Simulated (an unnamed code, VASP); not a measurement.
CsCaBO3 in VASP and in the unnamed code

```
CELL_PARAMETERS angstrom
7.57200 0.00000 0.00000
0.00000 7.57200 0.00000
0.00000 0.00000 7.57200
ATOMIC_POSITIONS crystal
Cs 0.63993 0.36007 0.86007
Cs 0.86007 0.63993 0.36007
Cs 0.13993 0.13993 0.13993
Cs 0.36007 0.86007 0.63993
Ca 0.85682 0.85682 0.85682
Ca 0.64318 0.14318 0.35682
Ca 0.35682 0.64318 0.14318
Ca 0.14318 0.35682 0.64318
B 0.09600 0.59600 0.90400
B 0.40400 0.40400 0.40400
B 0.59600 0.90400 0.09600
B 0.90400 0.09600 0.59600
O 0.08690 0.73370 0.02420
O 0.41310 0.26630 0.52420
O 0.58690 0.76630 0.97580
O 0.91310 0.23370 0.47580
O 0.02420 0.08690 0.73370
O 0.52420 0.41310 0.26630
O 0.97580 0.58690 0.76630
O 0.47580 0.91310 0.23370
O 0.73370 0.02420 0.08690
O 0.26630 0.52420 0.41310
O 0.76630 0.97580 0.58690
O 0.23370 0.47580 0.91310
```

Alike in both runs: task relaxation of cell and atoms; functional PBEsol; k mesh 4 × 4 × 4; occupations fermi-dirac, width 0.02 eV; no spin polarisation.

```csv
,VASP,unnamed code
version,VASP 6.6.1,unnamed code
potentials or method,"VASP PAW PBE potentials, release 64 (Cs_sv, Ca_sv, B, O)",PAW plane waves
plane-wave cutoff (eV),600,420
valence electrons in the cell,160,160
```

|  | VASP | unnamed code | unnamed code less VASP |
| --- | --- | --- | --- |
| gap on the k mesh at the Fermi level, each at its own relaxed structure (eV) | 4.03 | 4.04 | +0.012 |
| relaxed volume (Å³/atom) | 17.77 | 17.71 | -0.061 |
| relaxed length of the cell vector where the two differ most in proportion (Å) | 7.528 | 7.519 | -0.0087 |

VASP's potentials were made for PBE, not for PBEsol, and the unnamed code warns of the same on its side.

Neither program's run includes spin-orbit coupling.

Run times:

- unnamed code: 37 s of wall time on 6 threads of an AMD EPYC 9R45 (Zen 5), started by `dft run input.yaml --threads 6 --pin off --max-ram 14336MiB --backend cpu --events-out ev --progress --plain --runs-dir out`.

Each run was timed once on a shared host, so it is rough. The unnamed code's time covers its whole relaxation, of 9 steps. The unnamed code was a development build. These times show the scale of the cost.
